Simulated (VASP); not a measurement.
Wanted: the native input for a VASP 6.6.1 run.

* Task: single point
* Functional: LDA
* Potentials or basis: VASP PAW LDA potentials, release 64 (Sn_d, Te)
* Cutoff: 500 eV
* k mesh: 8 × 8 × 8
* Occupations: gaussian, width 0.02 eV
* Spin: no spin polarisation
* Dipole correction: no
* Further INCAR settings: ALGO = Normal; EDIFF = 1e-06; NBANDS = 17

The structure of SnTe lies in POSCAR:

```
SnTe
1.0
    0.0000000000      3.1188323030      3.1188323030
    3.1188323030      0.0000000000      3.1188323030
    3.1188323030      3.1188323030      0.0000000000
Sn Te
1 1
Direct
    0.0000000000      1.0000000000      1.0000000000
    0.5000000000      0.5000000000      0.5000000000
```

One way to write it, as run:

INCAR

```
PREC = Accurate ; ENCUT = 500
EDIFF = 1E-6 ; ISMEAR = 0
SIGMA = 0.02 ; LREAL = False
LASPH = True ; NELM = 120
ALGO = Normal ; ISIF = 2
LWAVE = False ; LCHARG = True
LELF = True ; LVHAR = True
NBANDS = 17 ; GGA_COMPAT = False
```

KPOINTS

```
Automatic mesh
0
Gamma
  8 8 8
```

Potentials or basis: VASP PAW LDA potentials, release 64 (Sn_d, Te).

Run with:

```console
$ cat potpaw_LDA.64/Sn_d/POTCAR potpaw_LDA.64/Te/POTCAR > POTCAR
$ mpirun -np 1 vasp_std > vasp.out
```

Results of the run:

- Pressure: 0.0 GPa
- Band gap on the k mesh: 0.21 eV

Caveat: semilocal functionals underestimate gaps, and a narrow one can read as zero; spin-orbit coupling is left out, which moves the levels of the heavy elements.

It took 25 s on 1 thread of Intel Xeon 8481C, on a shared host, peak memory 0.17 GiB.
